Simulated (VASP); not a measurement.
A run of VASP 6.6.1 is set up as follows.

The input POSCAR:

```
Y
1.0
    3.2615687473      0.0000000000      0.0000000000
    0.0000000000      3.2615687473      0.0000000000
    0.0000000000      0.0000000000      3.2615687473
Y
1
Direct
    0.0000000000      0.0000000000      0.0000000000
```

File INCAR.step1:

```
PREC = Accurate
ENCUT = 520
ISMEAR = 0
SIGMA = 0.05
LREAL = F
LASPH = T
NELM = 60
NBANDS = 12
GGA = PE
ALGO = Normal
EDIFF = 1E-4
LWAVE = T
LCHARG = F
```

File INCAR.step2:

```
PREC = Accurate
ENCUT = 520
EDIFF = 1E-6
ISMEAR = 0
SIGMA = 0.05
LREAL = F
LASPH = T
NELM = 60
ALGO = Normal
ISIF = 2
LWAVE = F
LCHARG = T
METAGGA = R2SCAN
LMIXTAU = T
LELF = T
LVHAR = T
NBANDS = 12
ISTART = 1
```

File KPOINTS:

```
Automatic mesh
0
Gamma
  13 13 13
```

Potentials or basis: VASP PAW PBE potentials, release 64 (Y_sv).

Run with:

```sh
$ cat potpaw_PBE.64/Y_sv/POTCAR > POTCAR
$ cp INCAR.step1 INCAR
$ mpirun -np 1 vasp_std > vasp.out
$ cp INCAR.step2 INCAR
$ mpirun -np 1 vasp_std > vasp.out
```

(1) Predict the band gap on the k mesh.

(2) Estimate the pressure.

Answers

(1) zero (an odd number of electrons rules out a gap without spin polarisation).

(2) 0.1 GPa.

Caveat: the PAW data sets were made with another functional, which shifts forces and pressure a little.

Time and hardware: the r2SCAN single point behind this took 95 s on one MPI rank of AMD EPYC 9R45 (Zen 5). The host was shared with other jobs, which can slow a run.
